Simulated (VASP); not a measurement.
# Ti4H3 (P-42m) in VASP: single point with PBEsol

Aim: the single point of Ti4H3 with PBEsol.

Everything below comes from runs of VASP 6.6.1. Logs are shortened: lines on timing, memory, paths and dates and some standing lists are left out, and cuts for length are marked.

### Step 1. The cell of the first run

The structure is tetragonal, space group P-42m (No. 111). The conventional cell has a = 4.221 Å, b = 4.221 Å, c = 4.369 Å, α = 90.00°, β = 90.00°, γ = 90.00°. Ti (site symmetry m) has 3 H at 1.85 to 1.90 Å within 2.5 Å. Within 2.5 Å of H (site symmetry -42m) lie 4 Ti at 1.90 Å and 2 H at 2.18 Å. Within 2.5 Å of H (site symmetry -42m) lie 4 Ti at 1.85 Å and 2 H at 2.18 Å. Within 2.5 Å of H (site symmetry -42m) lie 4 Ti at 1.85 Å.

### Step 2. Single point, PBEsol

INCAR

```
PREC     = Accurate       # precision mode
ENCUT    = 500            # plane-wave cutoff, eV
EDIFF    = 1E-6           # SCF threshold, eV
ISMEAR   = 0              # smearing method
SIGMA    = 0.05           # smearing width, eV
LREAL    = F              # projectors in reciprocal space
LASPH    = T              # aspherical terms in the spheres
NELM     = 120            # most SCF steps
ALGO     = Normal         # electronic algorithm
ISIF     = 2              # what is computed and relaxed
LWAVE    = F              # write WAVECAR
LCHARG   = F              # write CHGCAR
GGA      = PS             # functional
NBANDS   = 34             # bands
GGA_COMPAT= F
```

KPOINTS

```
Automatic mesh
0
Gamma
  5 5 5
```

POSCAR

```
Ti4H3
1.0
    4.2211100000      0.0000000000      0.0000000000
    0.0000000000      4.2211100000      0.0000000000
    0.0000000000      0.0000000000      4.3689090000
Ti H
4 3
Direct
    0.2554910000      0.2554910000      0.2597210000
    0.7445090000      0.7445090000      0.2597210000
    0.7445090000      0.2554910000      0.7402790000
    0.2554910000      0.7445090000      0.7402790000
    0.0000000000      0.0000000000      0.0000000000
    0.0000000000      0.0000000000      0.5000000000
    0.5000000000      0.5000000000      0.0000000000
```

Potentials or basis: VASP PAW PBE potentials, release 64 (Ti_sv, H).

Started as:

```bash
cat potpaw_PBE.64/Ti_sv/POTCAR potpaw_PBE.64/H/POTCAR > POTCAR
mpirun -np 1 vasp_std > vasp.out
```

OUTCAR:

```text
PREC = Accurate
   ENCUT = 500
   EDIFF = 1E-6
   ISMEAR = 0
   LREAL = F
   LASPH = T
   NELM = 120
   ISIF = 2
   GGA = PS

 ion  position               nearest neighbor table
   1  0.255  0.255  0.260-   7 1.85   6 1.85   5 1.90   2 2.92
   2  0.745  0.745  0.260-   7 1.85   6 1.85   5 1.90   1 2.92
   3  0.745  0.255  0.740-   7 1.85   6 1.85   5 1.90   4 2.92
   4  0.255  0.745  0.740-   7 1.85   6 1.85   5 1.90   3 2.92
   5  0.000  0.000  0.000-   1 1.90   2 1.90   3 1.90   4 1.90
   6  0.000  0.000  0.500-   1 1.85   2 1.85   3 1.85   4 1.85
   7  0.500  0.500  0.000-   1 1.85   2 1.85   3 1.85   4 1.85

  LATTYP: Found a simple tetragonal cell.
 ALAT       =     4.2211100000
 C/A-ratio  =     1.0350142498

  Lattice vectors:

 A1 = (   4.2211100000,   0.0000000000,   0.0000000000)
 A2 = (   0.0000000000,   4.2211100000,   0.0000000000)
 A3 = (   0.0000000000,   0.0000000000,   4.3689090000)

Analysis of symmetry for initial positions (statically):
=====================================================================
 Subroutine PRICEL returns:
 Original cell was already a primitive cell.

 Routine SETGRP: Setting up the symmetry group for a
 simple tetragonal supercell.

 Subroutine GETGRP returns: Found  8 space group operations
 (whereof  8 operations were pure point group operations)
 out of a pool of 16 trial point group operations.

The static configuration has the point symmetry D_2d.

Analysis of symmetry for dynamics (positions and initial velocities):
=====================================================================
 Subroutine PRICEL returns:
 Original cell was already a primitive cell.

 Routine SETGRP: Setting up the symmetry group for a
 simple tetragonal supercell.

 Subroutine GETGRP returns: Found  8 space group operations
 (whereof  8 operations were pure point group operations)
 out of a pool of 16 trial point group operations.

The dynamic configuration has the point symmetry D_2d.

 Subroutine INISYM returns: Found  8 space group operations
 (whereof  8 operations are pure point group operations),
 and found     1 'primitive' translations

----------------------------------------------------------------------------------------

                                     Primitive cell

  volume of cell :      77.8442

  direct lattice vectors                    reciprocal lattice vectors
     4.221110000  0.000000000  0.000000000     0.236904511  0.000000000  0.000000000
     0.000000000  4.221110000  0.000000000     0.000000000  0.236904511  0.000000000
     0.000000000  0.000000000  4.368909000     0.000000000  0.000000000  0.228890096

  length of vectors
     4.221110000  4.221110000  4.368909000     0.236904511  0.236904511  0.228890096

  position of ions in fractional coordinates (direct lattice)
     0.255491000  0.255491000  0.259721000
     0.744509000  0.744509000  0.259721000
     0.744509000  0.255491000  0.740279000
     0.255491000  0.744509000  0.740279000
     0.000000000  0.000000000  0.000000000
     0.000000000  0.000000000  0.500000000
     0.500000000  0.500000000  0.000000000

  ion indices of the primitive-cell ions
   primitive index   ion index
                 1           1
                 2           2
                 3           3
                 4           4
                 5           5
                 6           6
                 7           7

----------------------------------------------------------------------------------------

 KPOINTS: Automatic mesh

Automatic generation of k-mesh.
 Grid dimensions read from file:
 generate k-points for:    5    5    5

 Generating k-lattice:

  Cartesian coordinates                     Fractional coordinates (reciprocal lattice)
     0.047380902  0.000000000  0.000000000     0.200000000  0.000000000  0.000000000
     0.000000000  0.047380902  0.000000000     0.000000000  0.200000000  0.000000000
     0.000000000  0.000000000  0.045778019     0.000000000  0.000000000  0.200000000

  Length of vectors
     0.047380902  0.047380902  0.045778019

  Shift w.r.t. Gamma in fractional coordinates (k-lattice)
     0.000000000  0.000000000  0.000000000

 Subroutine IBZKPT returns following result:
 ===========================================

 Found     18 irreducible k-points:

 Following reciprocal coordinates:
            Coordinates               Weight
  0.000000  0.000000  0.000000      1.000000
  0.200000  0.000000  0.000000      4.000000
  0.400000  0.000000  0.000000      4.000000
  0.200000  0.200000  0.000000      4.000000
  0.400000  0.200000  0.000000      8.000000
  0.400000  0.400000  0.000000      4.000000
[... 10 lines left out ...]
  0.400000  0.200000  0.400000     16.000000
  0.400000  0.400000  0.400000      8.000000
   k-points           NKPTS =     18   k-points in BZ     NKDIM =     18   number of bands    NBANDS=     34
   number of dos      NEDOS =    301   number of ions     NIONS =      7
   total plane-waves  NPLWV =  32768
   dimension x,y,z NGX =    32 NGY =   32 NGZ =   32
   dimension x,y,z NGXF=    64 NGYF=   64 NGZF=   64
   ions per type =               4   3
   NGX,Y,Z   is equivalent  to a cutoff of  12.60, 12.60, 12.18 a.u.
   NGXF,Y,Z  is equivalent  to a cutoff of  25.21, 25.21, 24.35 a.u.
 SYSTEM =  unknown system
   PREC   = accura    normal or accurate (medium, high low for compatibility)
   ISTART =      0    job   : 0-new  1-cont  2-samecut
   ICHARG =      2    charge: 1-file 2-atom 10-const
   ISPIN  =      1    spin polarized calculation?
   LNONCOLLINEAR =      F non collinear calculations
   LSORBIT =      F    spin-orbit coupling
   LASPH  =      T    aspherical Exc in radial PAW
   ENCUT  =  500.0 eV  36.75 Ry    6.06 a.u.   7.70  7.70  7.97*2*pi/ulx,y,z
   NELM   =    120;   NELMIN=  2; NELMDL= -5     # of ELM steps
   EDIFF  = 0.1E-05   stopping-criterion for ELM
   LREAL  =      F    real-space projection
   EDIFFG = 0.1E-04   stopping-criterion for IOM
   NSW    =      0    number of steps for IOM
   IBRION =     -1    ionic relax: 0-MD 1-quasi-New 2-CG
   NFREE  =      0    steps in history (QN), initial steepest desc. (CG)
   ISIF   =      2    stress and relaxation
   ISYM   =      2    0-nonsym 1-usesym 2-fastsym
   POTIM  = 0.5000    time-step for ionic-motion
   TEBEG  =    0.0;   TEEND  =   0.0 temperature during run
   PSTRESS=    0.0 pullay stress
   NELECT =      51.0000    total number of electrons
   NUPDOWN=      -1.0000    fix difference up-down
   EMIN   =  10.00;   EMAX   =-10.00  energy-range for DOS
   EFERMI =   0.00;   METHOD = LEGACY
   ISMEAR =     0;   SIGMA  =   0.05  broadening in eV -4-tet -1-fermi 0-gaus
   EFERMI_NEDOS =   21; number of points for ismear=-14 and -15
   IALGO  =     38    algorithm
   IMIX   =      4    mixing-type and parameters
     AMIX     =   0.40;   BMIX     =  1.00
     AMIX_MAG =   1.60;   BMIX_MAG =  1.00
  volume/ion in A,a.u.               =      11.12        75.05
  Fermi-wavevector in a.u.,A,eV,Ry     =   1.421858  2.686921 27.506614  2.021679
  Thomas-Fermi vector in A             =   2.542623
   LORBIT       =      0    0 simple, 1 ext, 2 COOP (PROOUT), +10 PAW based schemes
   GGA     = PS    functional components
   LHFCALC =     F    Hartree Fock is set to
   AEXX    =    0.0000 exact exchange contribution
   IVDW    =     0    specifies the selected vdW correction
   LEPSILON=     F    determine dielectric tensor
   LRPA    =     F    only Hartree local field effects (RPA)
 non-spin polarized calculation
 Gauss-broadening in eV      SIGMA  =   0.05
  energy-cutoff  :      500.00
  volume of cell :       77.84
 maximum number of plane-waves:      1992
 NGX is ok and might be reduce to    32

 number of electron      51.0000001 magnetization

 Free energy of the ion-electron system (eV)
  ---------------------------------------------------
  ext. energy  EPLUGINS =         0.00000000
  ---------------------------------------------------
  free energy    TOTEN  =       -45.43339983 eV

  energy without entropy =      -45.42459005  energy(sigma->0) =      -45.42899494

 E-fermi :   7.3911     XC(G=0): -11.5434

 val. band max:        7.3843730707   @ k =   0.2000   0.0000   0.4000
 cond. band min:       7.3936789084   @ k =   0.0000   0.0000   0.2000
 fundamental gap:      0.0093058377
 Fermi energy:         7.3910842747

 k-point     1 :       0.0000    0.0000    0.0000
  band No.  band energies     occupation
      1     -49.2433      2.00000
      2     -49.1382      2.00000
      3     -49.1275      2.00000
      4     -49.1275      2.00000
      5     -25.9176      2.00000
      6     -25.7469      2.00000
[... 26 lines left out ...]
     33      10.4764      0.00000
     34      10.4833      0.00000

 k-point     2 :       0.2000    0.0000    0.0000
  band No.  band energies     occupation
      1     -49.2324      2.00000
      2     -49.1384      2.00000
      3     -49.1371      2.00000
      4     -49.1284      2.00000
      5     -25.8788      2.00000
      6     -25.7173      2.00000
[... 26 lines left out ...]
     33      10.1137      0.00000
     34      10.2684      0.00000

 k-point     3 :       0.4000    0.0000    0.0000
  band No.  band energies     occupation
      1     -49.2042      2.00000
      2     -49.1666      2.00000
      3     -49.1345      2.00000
      4     -49.1308      2.00000
      5     -25.7786      2.00000
      6     -25.6570      2.00000
[... 26 lines left out ...]
     33       9.3656      0.00000
     34       9.5703      0.00000

 k-point     4 :       0.2000    0.2000    0.0000
  band No.  band energies     occupation
      1     -49.2226      2.00000
      2     -49.1389      2.00000
      3     -49.1375      2.00000
      4     -49.1371      2.00000
      5     -25.8526      2.00000
      6     -25.6949      2.00000
[... 26 lines left out ...]
     33       9.8724      0.00000
     34       9.9889      0.00000

 k-point     5 :       0.4000    0.2000    0.0000
  band No.  band energies     occupation
      1     -49.1973      2.00000
      2     -49.1635      2.00000
      3     -49.1378      2.00000
      4     -49.1372      2.00000
      5     -25.7821      2.00000
      6     -25.6903      2.00000
[... 399 lines left out ...]
 k-point    16 :       0.2000    0.2000    0.4000
  band No.  band energies     occupation
      1     -49.1955      2.00000
      2     -49.1642      2.00000
      3     -49.1387      2.00000
      4     -49.1374      2.00000
      5     -25.8192      2.00000
      6     -25.6761      2.00000
[... 26 lines left out ...]
     33       9.3574      0.00000
     34      10.0036      0.00000

 k-point    17 :       0.4000    0.2000    0.4000
  band No.  band energies     occupation
      1     -49.1782      2.00000
      2     -49.1568      2.00000
      3     -49.1549      2.00000
      4     -49.1454      2.00000
      5     -25.8464      2.00000
      6     -25.7167      2.00000
[... 26 lines left out ...]
     33       9.5789      0.00000
     34       9.9817      0.00000

 k-point    18 :       0.4000    0.4000    0.4000
  band No.  band energies     occupation
      1     -49.1685      2.00000
      2     -49.1577      2.00000
      3     -49.1548      2.00000
      4     -49.1536      2.00000
      5     -25.9169      2.00000
      6     -25.7838      2.00000
[... 26 lines left out ...]
     33      10.1953      0.00000
     34      10.2518      0.00000

------------------------ aborting loop because EDIFF is reached ----------------------------------------

  FORCE on cell =-STRESS in cart. coord.  units (eV):
  Direction    XX          YY          ZZ          XY          YZ          ZX
  --------------------------------------------------------------------------------------
  -------------------------------------------------------------------------------------
  Total       -1.6452360     -1.6452360     -1.7534067      0.0000000      0.0000000      0.0000000
  in kB      -33.8619872    -33.8619872    -36.0883396      0.0000000      0.0000000      0.0000000
  external PRESSURE =     -34.6041047 kB  Pullay stress =       0.0000000 kB

 VOLUME and BASIS-vectors are now :
 -----------------------------------------------------------------------------
  energy-cutoff  :      500.00
  volume of cell :       77.84
      direct lattice vectors                 reciprocal lattice vectors
     4.221110000  0.000000000  0.000000000     0.236904511  0.000000000  0.000000000
     0.000000000  4.221110000  0.000000000     0.000000000  0.236904511  0.000000000
     0.000000000  0.000000000  4.368909000     0.000000000  0.000000000  0.228890096

 POSITION                                       TOTAL-FORCE (eV/Angst)
 -----------------------------------------------------------------------------------
      1.07846      1.07846      1.13470        -0.003660     -0.003660      0.052878
      3.14265      3.14265      1.13470         0.003660      0.003660      0.052878
      3.14265      1.07846      3.23421         0.003660     -0.003660     -0.052878
      1.07846      3.14265      3.23421        -0.003660      0.003660     -0.052878
      0.00000      0.00000      0.00000        -0.000000     -0.000000      0.000000
      0.00000      0.00000      2.18445        -0.000000     -0.000000      0.000000
      2.11056      2.11056      0.00000        -0.000000     -0.000000      0.000000
 -----------------------------------------------------------------------------------
    total drift:                                0.000000      0.000000     -0.000000

  FREE ENERGIE OF THE ION-ELECTRON SYSTEM (eV)
  ---------------------------------------------------
  free  energy   TOTEN  =       -45.4333998293 eV

  energy  without entropy=      -45.4245900514  energy(sigma->0) =      -45.42899494
```

Run time: 32 s. Hardware: 1 thread of Intel Xeon (Emerald Rapids), shared host; peak memory 0.19 GiB.

Results:

```
Free energy            : -45.4334 eV
Pressure               : -3.5 GPa
Largest force          : 0.053 eV/Å
Band gap on the k mesh : zero (an odd number of electrons rules out a gap without spin polarisation)
```

Forces in eV/Å, atoms in the order of the input:
```
Ti  -0.004 -0.004  0.053
Ti   0.004  0.004  0.053
Ti   0.004 -0.004 -0.053
Ti  -0.004  0.004 -0.053
H    0.000  0.000  0.000
H    0.000  0.000  0.000
H    0.000  0.000  0.000
```

Stress tensor (GPa, compression positive):
```
-3.39  0.00  0.00
 0.00 -3.39  0.00
 0.00  0.00 -3.61
```

Caveat: the cell stands under tension; the PAW data sets were made with another functional, which shifts forces and pressure a little; an odd number of electrons without spin polarisation forces a metal; a magnetic or distorted state may lie lower.
